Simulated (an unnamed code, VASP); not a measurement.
## Two plane-wave programs on WSeS

POSCAR

```
WSeS
1.0
    3.2628297587      0.0000000000      0.0000000000
   -1.6314148794      2.8256934593      0.0000000000
    0.0000000000      0.0000000000     30.5333788144
W S Se
1 1 1
Direct
    0.0000000000      0.0000000000      0.2971836955
    0.3333333333      0.6666666667      0.3465573520
    0.6666666667      0.3333333333      0.2405371113
```

INCAR.step1

```
SYSTEM = WSeS
ALGO = Normal
DIPOL = 0.5 0.5 0.295
EDIFF = 1E-5
ENCUT = 400
GGA = PE
GGA_COMPAT = .False.
IDIPOL = 3
ISIF = 2
ISMEAR = -1
LASPH = .True.
LCHARG = .False.
LDIPOL = .True.
LREAL = .False.
LWAVE = .True.
NBANDS = 20
NELM = 120
NELMDL = -8
PREC = Accurate
SIGMA = 0.02
```

The input INCAR.step2:

```
SYSTEM = WSeS
AEXX = 0.1
ALGO = Normal
DIPOL = 0.5 0.5 0.295
EDIFF = 1E-6
ENCUT = 400
GGA = PE
GGA_COMPAT = .False.
HFSCREEN = 0.1
IDIPOL = 3
ISIF = 2
ISMEAR = -1
ISTART = 1
LASPH = .True.
LCHARG = .False.
LDIPOL = .True.
LHFCALC = .True.
LREAL = .False.
LWAVE = .False.
NBANDS = 20
NELM = 120
PREC = Accurate
PRECFOCK = Normal
SIGMA = 0.02
```

KPOINTS

```
k-points
0
Gamma
  6 6 1
  0 0 0
```

Input for the unnamed code:

```yaml
crystal:
  lattice:
    - [3.2628297587, 0.0, 0.0]
    - [-1.6314148794, 2.8256934593, 0.0]
    - [0.0, 0.0, 30.5333788144]
  atoms:
    - { symbol: W, position: [0.0, 0.0, 0.2971836955] }
    - { symbol: S, position: [0.3333333333, 0.6666666667, 0.346557352] }
    - { symbol: Se, position: [0.6666666667, 0.3333333333, 0.2405371113] }
  periodic: [true, true, false]
kpoints:
  mp_grid: { grid: [6, 6, 1] }
hamiltonian:
  xc: { exchange: pbe, correlation: pbe, exx: { coeff: 0.1, omega: 0.1 } }
scf:
  occupations: { method: fermi_dirac, width: 0.02 }
  n_extra_bands: 4
output:
  forces: true
  stress: true
  eigenvalues: true
```

Alike in both runs: task single point; functional PBE-based screened hybrid; k mesh 6 × 6 × 1; occupations fermi-dirac, width 0.02 eV; no spin polarisation.

|  | VASP | unnamed code |
| --- | --- | --- |
| version | VASP 6.6.1 | unnamed code |
| potentials or method | VASP PAW PBE potentials, release 64 (W_sv, S, Se) | plane waves |
| plane-wave cutoff (eV) | 400 | 420 |
| valence electrons in the cell | 26 | 36 |

|  | VASP | unnamed code | unnamed code less VASP |
| --- | --- | --- | --- |
| rms of the force components (eV/Å) | 0.071 | 0.084 | +0.0128 |

VASP's potentials were made for PBE, not for PBE-based screened hybrid. Atom by atom the forces differ by 0.013 eV/Å (rms over components). VASP's potentials hold 26 valence electrons a cell and the unnamed code's 36, so a difference there can come from the potentials and not from the codes. The unnamed code's warnings: filled band counts differ across k points, stress exchange threshold loose, stress scf threshold loose.

The k mesh is coarse, so the values compare programs but aren't converged. Spin-orbit coupling is off throughout.

Run times:

|  | unnamed code | VASP |
| --- | --- | --- |
| wall time | 57 s | not given |
| run on | 4 threads | 1 core |
| processor | Arm Neoverse V1 | Intel Xeon Platinum 8488C (Sapphire Rapids) |
| launch command | `dft run input.yaml --threads 4 --pin off --max-ram 4608MiB --backend cpu --events-out ev --progress --plain --runs-dir out` | `mpirun -np 1 vasp_std > vasp.out` |

Each run was timed once on a shared host, so it is rough. A time includes anything else that the run computed. The unnamed code was a development build. These times show the scale of the cost.
